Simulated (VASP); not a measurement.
Set up this calculation in VASP 6.6.1, as the native input.

| Item | Value |
| --- | --- |
| Task | single point |
| Functional | PBE |
| Potentials or basis | VASP PAW PBE potentials, release 64 (N, Ga_d, Sb) |
| Cutoff | 600 eV |
| k mesh | 6 × 6 × 2 |
| Occupations | fermi-dirac, width 0.02 eV |
| Spin | no spin polarisation |
| Dipole correction | no |
| Further INCAR settings | ALGO = Normal; EDIFF = 1e-06; NBANDS = 46 |

The structure of Ga4Sb3N lies in POSCAR:

```
Ga4Sb3N
1.0
    4.1076507110      0.0000000000      0.0000000000
    0.0000000000      4.1076507110      0.0000000000
    0.0000000000      0.0000000000     11.6046211091
N Ga Sb
1 4 3
Direct
    0.0000000000      0.0000000000      0.0000000000
    0.0000000000      0.5000000000      0.9260234353
    0.5000000000      0.0000000000      0.6423319314
    0.0000000000      0.5000000000      0.3576680686
    0.5000000000      0.0000000000      0.0739765647
    0.5000000000      0.5000000000      0.7817351184
    0.0000000000      0.0000000000      0.5000000000
    0.5000000000      0.5000000000      0.2182648816
```

The input as run:

INCAR

```
SYSTEM = Ga4Sb3N
PREC     = Accurate       ! precision mode
ENCUT    = 600            ! plane-wave cutoff, eV
EDIFF    = 1E-6           ! SCF threshold, eV
ISMEAR   = -1             ! smearing method
SIGMA    = 0.02           ! smearing width, eV
LREAL    = .FALSE.        ! projectors in reciprocal space
LASPH    = .TRUE.         ! aspherical terms in the spheres
NELM     = 120            ! most SCF steps
ALGO     = Normal         ! electronic algorithm
ISIF     = 2              ! what is computed and relaxed
LWAVE    = .FALSE.        ! write WAVECAR
LCHARG   = .FALSE.        ! write CHGCAR
GGA      = PE             ! functional
NBANDS   = 46             ! bands
GGA_COMPAT= .FALSE.
```

KPOINTS

```
regular mesh
0
G
  6 6 2
  0 0 0
```

Potentials or basis: VASP PAW PBE potentials, release 64 (N, Ga_d, Sb).

Command:

```console
$ cat potpaw_PBE.64/N/POTCAR potpaw_PBE.64/Ga_d/POTCAR potpaw_PBE.64/Sb/POTCAR > POTCAR
$ mpirun -np 1 vasp_std > vasp.out
```

Results of the run:

The pressure is 0.1 GPa, the largest force is 0.004 eV/Å and the band gap on the k mesh is zero (bands 36 and 37 overlap by 0.58 eV).

Caveat: semilocal functionals underestimate gaps, and a narrow one can read as zero; spin-orbit coupling is left out, which moves the levels of the heavy elements.

Wall time 2.7 min on 1 thread of Oxide Virtual Turin-like Processor, on a shared host, peak memory 0.43 GiB.
